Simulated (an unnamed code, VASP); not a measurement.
**PbS in VASP and in the unnamed code**

```
CELL_PARAMETERS angstrom
2.04230 -5.88283 0.00000
2.04230 5.88283 0.00000
0.00000 0.00000 4.20185
ATOMIC_POSITIONS crystal
Pb 0.86944 0.13056 0.75000
Pb 0.13056 0.86944 0.25000
S 0.64520 0.35480 0.75000
S 0.35480 0.64520 0.25000
```

Alike in both runs: task single point; functional r2SCAN; k mesh 6 × 6 × 6; no spin polarisation.

|  | VASP | unnamed code |
| --- | --- | --- |
| version | VASP 6.6.1 | unnamed code |
| potentials or method | VASP PAW PBE potentials, release 64 (Pb_d, S), cutoff 520 eV | plane waves, PAW |
| occupations | gaussian, width 0.01 eV | fixed |
| valence electrons in the cell | 40 | 40 |

The unnamed code gave:

```
pressure (GPa)                                                : 3.4
traceless stress, the component that is largest in VASP (GPa) : -0.15
```

What did VASP give for the same quantities?

Pressure (GPa): 3.4; traceless stress, the component that is largest in VASP (GPa): -0.16.

VASP's potentials were made for PBE, not for r2SCAN.

Neither program's run includes spin-orbit coupling.
